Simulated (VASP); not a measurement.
SnP5: relaxation of cell and atoms with PBE

SnP5:

```xyz
6
Lattice="0.0000 3.9008 3.9008 3.9008 0.0000 3.9008 3.9008 3.9008 0.0000" Properties=species:S:1:pos:R:3 pbc="T T T"
Sn    0.0000    0.0000    0.0000
P     3.0983    4.7033    4.7033
P     5.8512    5.8512    5.8512
P     4.7033    4.7033    3.0983
P     4.7033    3.0983    4.7033
P     3.0983    3.0983    3.0983
```

The cell was generated, and may not be a known phase.

```json
{
 "Program": "VASP 6.6.1",
 "Task": "relaxation of cell and atoms",
 "Functional": "PBE",
 "Potentials or basis": "VASP PAW PBE potentials, release 64 (Sn_d, P)",
 "Cutoff": "500 eV",
 "k mesh": "8 × 8 × 8",
 "Occupations": "gaussian, width 0.1 eV",
 "Spin": "no spin polarisation",
 "Dipole correction": "no",
 "Further INCAR settings": "ALGO = Normal; EDIFF = 1e-07; IBRION = 2; EDIFFG = -0.01; NSW = 100; ISIF = 3"
}
```

```yaml
Relaxed_volume: 19.82 Å³/atom
Relaxed_cell: a = 5.519 Å, b = 5.519 Å, c = 5.519 Å, α = 60.00°, β = 60.00°, γ = 60.00°
Space_group_after_relaxing_to_0.1_Å: F-43m (No. 216)
Energy_gained_by_relaxing: 0.2 meV/atom
Ionic_steps: 5
Pressure_after_relaxing: 0.0 GPa
Largest_force_after_relaxing: 0.004 eV/Å
Band_gap_on_the_k_mesh: zero (an odd number of electrons rules out a gap without spin polarisation)
```

Forces in eV/Å, atoms in the order of the input:
```
Sn   0.000  0.000  0.000
P    0.002 -0.002 -0.002
P    0.000  0.000  0.000
P   -0.002 -0.002  0.002
P   -0.002  0.002 -0.002
P    0.002  0.002  0.002
```

The path:
```csv
step,energy change (eV),largest force (eV/Å),pressure (GPa),volume (Å³)
1,0.0000,0.0987,-0.24,118.71
2,-0.0001,0.0621,0.40,118.20
3,-0.0007,0.0153,0.10,118.44
4,-0.0008,0.0115,0.08,118.60
5,-0.0010,0.0040,0.04,118.89
```

Final structure:
```
Sn P
1.0
     0.00000    3.90281    3.90281
     3.90281    0.00000    3.90281
     3.90281    3.90281    0.00000
Sn P
1 5
Direct
  0.00000 0.00000 0.00000
  0.80742 0.39753 0.39753
  0.75000 0.75000 0.75000
  0.39753 0.39753 0.80742
  0.39753 0.80742 0.39753
  0.39753 0.39753 0.39753
```

Levels at points of the mesh, in eV from the Fermi level:
```tsv
k point	band 18	band 19	band 20	band 21	band 22	band 23
(0.00, 0.00, 0.00)	-1.69	-1.69	-1.69	2.12	2.12	2.12
(0.50, 0.00, 0.00)	-1.03	-1.03	-0.15	1.65	1.65	1.78
(0.50, 0.50, 0.00)	-1.67	-1.34	0.20	0.53	0.67	1.32
```

Wall time 6.7 min on 1 thread of Oxide Virtual Turin-like Processor, on a shared host, peak memory 0.25 GiB.

Caveat: spin-orbit coupling is left out, which moves the levels of the heavy elements; an odd number of electrons without spin polarisation forces a metal; a magnetic or distorted state may lie lower.
